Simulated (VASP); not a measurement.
# Zr (Fm-3m) in VASP: a series of runs, part 2 of 2

VASP 6.6.1. Earlier steps stand in the parts before.

### 3 Single point, PBE

This run uses another cell than the first one, of 27.79 Å³/atom, 1.198 times its volume.

Input file INCAR:

```
SYSTEM = Zr
PREC = Accurate
ENCUT = 500
EDIFF = 1E-6
ISMEAR = 0
SIGMA = 0.1
LREAL = .False.
LASPH = .True.
NELM = 120
ALGO = Normal
ISIF = 2
LWAVE = .False.
LCHARG = .True.
GGA = PE
LELF = .True.
LVHAR = .True.
NBANDS = 12
GGA_COMPAT = .False.
```

Input file KPOINTS:

```
Automatic mesh
0
Gamma
  6 6 6
  0 0 0
```

Input file POSCAR:

```
Zr
1.0
    0.0000000000      2.4040514337      2.4040514337
    2.4040514337      0.0000000000      2.4040514337
    2.4040514337      2.4040514337      0.0000000000
Zr
1
Direct
    0.0000000000      0.0000000000      0.0000000000
```

Potentials or basis: VASP PAW PBE potentials, release 64 (Zr_sv).

Launch:

```
$ cat potpaw_PBE.64/Zr_sv/POTCAR > POTCAR
$ mpirun -np 1 vasp_std > vasp.out
```

OUTCAR:

```text
SYSTEM = Zr
   PREC = Accurate
   ENCUT = 500
   EDIFF = 1E-6
   ISMEAR = 0
   LREAL = .False.
   LASPH = .True.
   NELM = 120
   ISIF = 2
   GGA = PE

 ion  position               nearest neighbor table
   1  0.000  0.000  0.000-

  LATTYP: Found a face centered cubic cell.
 ALAT       =     4.8081028674

  Lattice vectors:

 A1 = (   0.0000000000,   2.4040514337,   2.4040514337)
 A2 = (   2.4040514337,   0.0000000000,   2.4040514337)
 A3 = (   2.4040514337,   2.4040514337,   0.0000000000)

Analysis of symmetry for initial positions (statically):
=====================================================================
 Subroutine PRICEL returns:
 Original cell was already a primitive cell.

 Routine SETGRP: Setting up the symmetry group for a
 face centered cubic supercell.

 Subroutine GETGRP returns: Found 48 space group operations
 (whereof 48 operations were pure point group operations)
 out of a pool of 48 trial point group operations.

The static configuration has the point symmetry O_h .

Analysis of symmetry for dynamics (positions and initial velocities):
=====================================================================
 Subroutine PRICEL returns:
 Original cell was already a primitive cell.

 Routine SETGRP: Setting up the symmetry group for a
 face centered cubic supercell.

 Subroutine GETGRP returns: Found 48 space group operations
 (whereof 48 operations were pure point group operations)
 out of a pool of 48 trial point group operations.

The dynamic configuration has the point symmetry O_h .

 Subroutine INISYM returns: Found 48 space group operations
 (whereof 48 operations are pure point group operations),
 and found     1 'primitive' translations

----------------------------------------------------------------------------------------

                                     Primitive cell

  volume of cell :      27.7883

  direct lattice vectors                    reciprocal lattice vectors
     0.000000000  2.404051434  2.404051434    -0.207982239  0.207982239  0.207982239
     2.404051434  0.000000000  2.404051434     0.207982239 -0.207982239  0.207982239
     2.404051434  2.404051434  0.000000000     0.207982239  0.207982239 -0.207982239

  length of vectors
     3.399842142  3.399842142  3.399842142     0.360235805  0.360235805  0.360235805

  position of ions in fractional coordinates (direct lattice)
     0.000000000  0.000000000  0.000000000

  ion indices of the primitive-cell ions
   primitive index   ion index
                 1           1

----------------------------------------------------------------------------------------

 KPOINTS: Automatic mesh

Automatic generation of k-mesh.
 Grid dimensions read from file:
 generate k-points for:    6    6    6

 Generating k-lattice:

  Cartesian coordinates                     Fractional coordinates (reciprocal lattice)
    -0.034663707  0.034663707  0.034663707     0.166666667  0.000000000  0.000000000
     0.034663707 -0.034663707  0.034663707     0.000000000  0.166666667  0.000000000
     0.034663707  0.034663707 -0.034663707     0.000000000  0.000000000  0.166666667

  Length of vectors
     0.060039301  0.060039301  0.060039301

  Shift w.r.t. Gamma in fractional coordinates (k-lattice)
     0.000000000  0.000000000  0.000000000

 Subroutine IBZKPT returns following result:
 ===========================================

 Found     16 irreducible k-points:

 Following reciprocal coordinates:
            Coordinates               Weight
  0.000000  0.000000  0.000000      1.000000
  0.166667  0.000000  0.000000      8.000000
  0.333333  0.000000  0.000000      8.000000
  0.500000  0.000000  0.000000      4.000000
  0.166667  0.166667  0.000000      6.000000
  0.333333  0.166667  0.000000     24.000000
[... 8 lines left out ...]
 -0.333333  0.333333  0.166667     24.000000
 -0.333333  0.500000  0.166667     12.000000
   k-points           NKPTS =     16   k-points in BZ     NKDIM =     16   number of bands    NBANDS=     12
   number of dos      NEDOS =    301   number of ions     NIONS =      1
   total plane-waves  NPLWV =  21952
   dimension x,y,z NGX =    28 NGY =   28 NGZ =   28
   dimension x,y,z NGXF=    56 NGYF=   56 NGZF=   56
   ions per type =               1
   NGX,Y,Z   is equivalent  to a cutoff of  13.69, 13.69, 13.69 a.u.
   NGXF,Y,Z  is equivalent  to a cutoff of  27.38, 27.38, 27.38 a.u.
 SYSTEM =  Zr
   PREC   = accura    normal or accurate (medium, high low for compatibility)
   ISTART =      0    job   : 0-new  1-cont  2-samecut
   ICHARG =      2    charge: 1-file 2-atom 10-const
   ISPIN  =      1    spin polarized calculation?
   LNONCOLLINEAR =      F non collinear calculations
   LSORBIT =      F    spin-orbit coupling
   LASPH  =      T    aspherical Exc in radial PAW
   ENCUT  =  500.0 eV  36.75 Ry    6.06 a.u.   6.20  6.20  6.20*2*pi/ulx,y,z
   NELM   =    120;   NELMIN=  2; NELMDL= -5     # of ELM steps
   EDIFF  = 0.1E-05   stopping-criterion for ELM
   LREAL  =      F    real-space projection
   EDIFFG = 0.1E-04   stopping-criterion for IOM
   NSW    =      0    number of steps for IOM
   IBRION =     -1    ionic relax: 0-MD 1-quasi-New 2-CG
   NFREE  =      0    steps in history (QN), initial steepest desc. (CG)
   ISIF   =      2    stress and relaxation
   ISYM   =      2    0-nonsym 1-usesym 2-fastsym
   POTIM  = 0.5000    time-step for ionic-motion
   TEBEG  =    0.0;   TEEND  =   0.0 temperature during run
   PSTRESS=    0.0 pullay stress
   NELECT =      12.0000    total number of electrons
   NUPDOWN=      -1.0000    fix difference up-down
   EMIN   =  10.00;   EMAX   =-10.00  energy-range for DOS
   EFERMI =   0.00;   METHOD = LEGACY
   ISMEAR =     0;   SIGMA  =   0.10  broadening in eV -4-tet -1-fermi 0-gaus
   EFERMI_NEDOS =   21; number of points for ismear=-14 and -15
   IALGO  =     38    algorithm
   IMIX   =      4    mixing-type and parameters
     AMIX     =   0.40;   BMIX     =  1.00
     AMIX_MAG =   1.60;   BMIX_MAG =  1.00
  volume/ion in A,a.u.               =      27.79       187.52
  Fermi-wavevector in a.u.,A,eV,Ry     =   1.237413  2.338372 20.833132  1.531192
  Thomas-Fermi vector in A             =   2.371982
   LORBIT       =      0    0 simple, 1 ext, 2 COOP (PROOUT), +10 PAW based schemes
   GGA     = PE    functional components
   LHFCALC =     F    Hartree Fock is set to
   AEXX    =    0.0000 exact exchange contribution
   IVDW    =     0    specifies the selected vdW correction
   LEPSILON=     F    determine dielectric tensor
   LRPA    =     F    only Hartree local field effects (RPA)
 non-spin polarized calculation
 Gauss-broadening in eV      SIGMA  =   0.10
  energy-cutoff  :      500.00
  volume of cell :       27.79
 maximum number of plane-waves:       725
 NGX is ok and might be reduce to    28
   NGX = 13   NGY = 13   NGZ = 13

 number of electron      12.0000000 magnetization

 Free energy of the ion-electron system (eV)
  ---------------------------------------------------
  ext. energy  EPLUGINS =         0.00000000
  ---------------------------------------------------
  free energy    TOTEN  =        -8.28435031 eV

  energy without entropy =       -8.26765618  energy(sigma->0) =       -8.27600325

 E-fermi :   6.9985     XC(G=0): -10.3107

 val. band max:        6.9781323215   @ k =  -0.3333   0.3333   0.1667
 cond. band min:       7.0008274678   @ k =   0.5000   0.3333   0.1667
 fundamental gap:      0.0226951463
 Fermi energy:         6.9984775858

 k-point     1 :       0.0000    0.0000    0.0000
  band No.  band energies     occupation
      1     -42.0839      2.00000
      2     -19.7768      2.00000
      3     -19.7768      2.00000
      4     -19.7768      2.00000
      5       1.8664      2.00000
      6       7.9297      0.00000
      7       7.9297      0.00000
      8       7.9297      0.00000
      9       9.8252      0.00000
     10       9.8252      0.00000
     11      17.1547      0.00000
     12      20.6863      0.00000
[... 211 lines left out ...]
 k-point    16 :      -0.3333    0.5000    0.1667
  band No.  band energies     occupation
      1     -41.9978      2.00000
      2     -20.1975      2.00000
      3     -20.0453      2.00000
      4     -19.9724      2.00000
      5       5.3854      2.00000
      6       5.9821      2.00000
      7       7.6112      0.00000
      8       9.6522      0.00000
      9      11.5824      0.00000
     10      13.4401      0.00000
     11      14.8434      0.00000
     12      15.2109      0.00000

------------------------ aborting loop because EDIFF is reached ----------------------------------------

  FORCE on cell =-STRESS in cart. coord.  units (eV):
  Direction    XX          YY          ZZ          XY          YZ          ZX
  --------------------------------------------------------------------------------------
  -------------------------------------------------------------------------------------
  Total       -2.0266664     -2.0266664     -2.0266664     -0.0000000     -0.0000000      0.0000000
  in kB     -116.8507741   -116.8507741   -116.8507741     -0.0000000     -0.0000000      0.0000000
  external PRESSURE =    -116.8507741 kB  Pullay stress =       0.0000000 kB

 VOLUME and BASIS-vectors are now :
 -----------------------------------------------------------------------------
  energy-cutoff  :      500.00
  volume of cell :       27.79
      direct lattice vectors                 reciprocal lattice vectors
     0.000000000  2.404051434  2.404051434    -0.207982239  0.207982239  0.207982239
     2.404051434  0.000000000  2.404051434     0.207982239 -0.207982239  0.207982239
     2.404051434  2.404051434  0.000000000     0.207982239  0.207982239 -0.207982239

 POSITION                                       TOTAL-FORCE (eV/Angst)
 -----------------------------------------------------------------------------------
      0.00000      0.00000      0.00000        -0.000000      0.000000     -0.000000
 -----------------------------------------------------------------------------------
    total drift:                               -0.000000      0.000000     -0.000000

  FREE ENERGIE OF THE ION-ELECTRON SYSTEM (eV)
  ---------------------------------------------------
  free  energy   TOTEN  =        -8.2843503099 eV

  energy  without entropy=       -8.2676561813  energy(sigma->0) =       -8.27600325
```

stdout:

```text
POSCAR found type information on POSCAR Zr
 POSCAR found :  1 types and       1 ions
 scaLAPACK will be used
 LDA part: xc-table for (Slater+PW92), standard interpolation
 POSCAR, INCAR and KPOINTS ok, starting setup
 FFT: planning ... GRIDC
 FFT: planning ... GRID_SOFT
 FFT: planning ... GRID
 WAVECAR not read
 entering main loop
```

Wall time 8.7 s (1 thread of AMD EPYC 7R43 (Zen 3), shared host); peak memory 0.11 GiB.

What came out:

* Free energy: -8.2844 eV
* Pressure: -11.7 GPa
* Band gap on the k mesh: zero (band 6 reaches 7.93 eV, above the bottom of band 7 at 6.98 eV)

Levels at points of the mesh, in eV from the Fermi level:
```
           k point  band 4  band 5  band 6  band 7  band 8  band 9
(0.00, 0.00, 0.00)  -26.78   -5.13    0.93    0.93    0.93    2.83
(0.50, 0.00, 0.00)  -26.85   -2.49    0.66    0.81    0.81    4.20
(0.50, 0.50, 0.00)  -26.97   -2.30   -1.61    2.23    4.20    4.58
```

Caveat: the k points lie up to 0.38 Å⁻¹ apart.

### 4 Relaxation of cell and atoms, PBE

This run uses another cell than the first one, of 27.79 Å³/atom, 1.198 times its volume.

Input file INCAR:

```
SYSTEM = Zr
ALGO     = Normal         ! electronic algorithm
EDIFF    = 1E-7           ! SCF threshold, eV
EDIFFG   = -0.0325        ! ionic threshold
ENCUT    = 500            ! plane-wave cutoff, eV
GGA      = PE             ! functional
GGA_COMPAT= .False.      
IBRION   = 2              ! ionic algorithm
ISIF     = 3              ! what is computed and relaxed
ISMEAR   = 0              ! smearing method
LASPH    = .True.         ! aspherical terms in the spheres
LCHARG   = .False.        ! write CHGCAR
LREAL    = .False.        ! projectors in reciprocal space
LWAVE    = .False.        ! write WAVECAR
NELM     = 120            ! most SCF steps
NELMIN   = 4            
NSW      = 90             ! ionic steps
PREC     = Accurate       ! precision mode
SIGMA    = 0.1            ! smearing width, eV
```

Input file KPOINTS:

```
k-points
0
Gamma
  6 6 6
  0 0 0
```

POSCAR is that of step 3.

Launch:

```
$ cat potpaw_PBE.64/Zr_sv/POTCAR > POTCAR
$ mpirun -np 1 vasp_std > vasp.out
```

It took 21 s on 1 thread of AMD EPYC 7R43 (Zen 3), shared host; peak memory 0.12 GiB.

The run converged. Its results:

| Item | Value |
| --- | --- |
| Free energy | -8.4732 eV |
| Relaxed volume | 23.23 Å³/atom |
| Relaxed cell | a = 3.203 Å, b = 3.203 Å, c = 3.203 Å, α = 60.00°, β = 60.00°, γ = 60.00° |
| Space group after relaxing (to 0.05 Å) | Fm-3m (No. 225) |
| Energy gained by relaxing | 188.9 meV/atom |
| Ionic steps | 3 |
| Pressure after relaxing | -0.2 GPa |
| Band gap on the k mesh | zero (band 6 reaches 9.88 eV, above the bottom of band 7 at 8.78 eV) |

Step by step:
| step | energy change (eV) | largest force (eV/Å) | pressure (GPa) | volume (Å³) |
| --- | --- | --- | --- | --- |
| 1 | 0.0000 | 0.0000 | -11.70 | 27.79 |
| 2 | -0.0862 | 0.0000 | 12.94 | 20.40 |
| 3 | -0.1889 | 0.0000 | -0.16 | 23.23 |

Final structure:
```xyz
1
Lattice="0.0000 2.2647 2.2647 2.2647 0.0000 2.2647 2.2647 2.2647 0.0000" Properties=species:S:1:pos:R:3 pbc="T T T"
Zr    0.0000    0.0000    0.0000
```

Levels at points of the mesh, in eV from the Fermi level:
| k point | band 2 | band 3 | band 4 | band 5 | band 6 | band 7 | band 8 | band 9 | band 10 |
| --- | --- | --- | --- | --- | --- | --- | --- | --- | --- |
| (0.00, 0.00, 0.00) | -26.16 | -26.16 | -26.16 | -5.49 | 1.04 | 1.04 | 1.04 | 3.46 | 3.46 |
| (0.50, 0.00, 0.00) | -27.13 | -26.29 | -26.29 | -2.88 | 0.86 | 0.86 | 1.18 | 5.24 | 5.24 |
| (0.50, 0.50, 0.00) | -27.06 | -26.50 | -26.50 | -2.91 | -2.13 | 3.06 | 5.25 | 5.75 | 5.75 |

Caveat: the k points lie up to 0.40 Å⁻¹ apart in the final cell; the volume moved by over 15 % at a fixed basis, so the end points are rough.

### 5 The runs side by side

| task | cell | gap on the mesh (eV) | pressure (GPa) |
| --- | --- | --- | --- |
| single point | a = 3.201 Å, angles 60.0°, 1 atom | none | 0.0 |
| single point | a = 3.400 Å, angles 60.0°, 1 atom | none | -11.7 |
| relaxation of cell and atoms | relaxed from a = 3.400 Å, angles 60.0°, 1 atom | none | -0.2 |

Alike in all rows: level PBE; potentials or basis VASP PAW PBE potentials, release 64 (Zr_sv); no spin polarisation; k mesh 6 × 6 × 6; cutoff (eV) 500; smearing gaussian 0.1 eV.

Caveats: all runs use coarse meshes; the volume moved by over 15 % at a fixed basis, so the end points are rough (some runs).

Absolute energies hang on the potentials; compare differences alone.
